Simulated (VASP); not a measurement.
# NiN2: single point with PBE

NiN2:

```
Ni N
1.0
     3.75212    0.00000    0.00000
     0.00000    4.63180    0.00000
     0.00000    0.00000    2.86578
Ni N
2 4
Direct
  0.50000 0.50000 0.50000
  0.00000 0.00000 0.00000
  0.36746 0.91546 0.50000
  0.86746 0.58454 0.00000
  0.63254 0.08454 0.50000
  0.13254 0.41546 0.00000
```

```json
{
  "Program": "VASP 6.6.1",
  "Task": "single point",
  "Functional": "PBE",
  "Potentials or basis": "VASP PAW PBE potentials, release 64 (Ni, N)",
  "Cutoff": "520 eV",
  "k mesh": "4 × 4 × 6",
  "Occupations": "gaussian, width 0.1 eV",
  "Spin": "no spin polarisation",
  "Dipole correction": "no",
  "Further INCAR settings": "ALGO = Normal; EDIFF = 1e-07; NBANDS = 29"
}
```

```
Pressure               : 0.6 GPa
Largest force          : 0.064 eV/Å
Band gap on the k mesh : zero (band 20 reaches 8.04 eV, above the bottom of band 21 at 7.83 eV)
```

Forces in eV/Å, atoms in the order of the input:
```
Ni   0.000  0.000  0.000
Ni   0.000  0.000  0.000
N    0.049  0.041  0.000
N    0.049 -0.041  0.000
N   -0.049 -0.041  0.000
N   -0.049  0.041  0.000
```

Stress tensor (GPa, compression positive):
```
0.82 0.00 0.00
0.00 0.51 0.00
0.00 0.00 0.57
```

Levels at points of the mesh, in eV from the Fermi level:
```tsv
k point	band 16	band 17	band 18	band 19	band 20	band 21	band 22	band 23	band 24	band 25
(0.00, 0.00, 0.00)	-2.26	-2.03	-1.86	-1.85	-1.75	0.87	3.67	3.83	4.14	8.39
(0.50, 0.00, 0.00)	-2.11	-1.74	-1.74	-0.37	-0.37	1.70	1.70	2.28	2.28	7.55
(0.00, 0.50, 0.00)	-2.09	-1.59	-1.59	-1.01	-1.01	0.85	0.85	3.52	3.52	7.78
(0.50, 0.50, 0.00)	-1.84	-0.20	-0.20	0.04	0.04	0.32	0.32	1.26	1.26	8.23
(0.00, 0.00, 0.50)	-2.12	-1.33	-1.33	-0.21	-0.21	0.20	0.20	1.49	1.49	9.31
(0.50, 0.00, 0.50)	-2.33	-1.88	-1.88	-1.07	-1.07	1.09	1.09	3.79	3.79	10.09
(0.00, 0.50, 0.50)	-1.32	-1.27	-1.27	-0.36	-0.36	-0.16	-0.16	0.20	0.20	10.33
(0.50, 0.50, 0.50)	-2.07	-1.45	-1.45	-1.24	-1.24	1.47	1.47	2.75	2.75	8.32
```

Run time: 28 s on 1 thread of Intel(R) Xeon(R) 6975P-C (Granite Rapids), on a shared host, peak memory 0.18 GiB.

Caveat: the k points lie up to 0.42 Å⁻¹ apart; the run has no spin polarisation. Spin polarisation is off, so any magnetic state and its effect on volume and gap are missing.
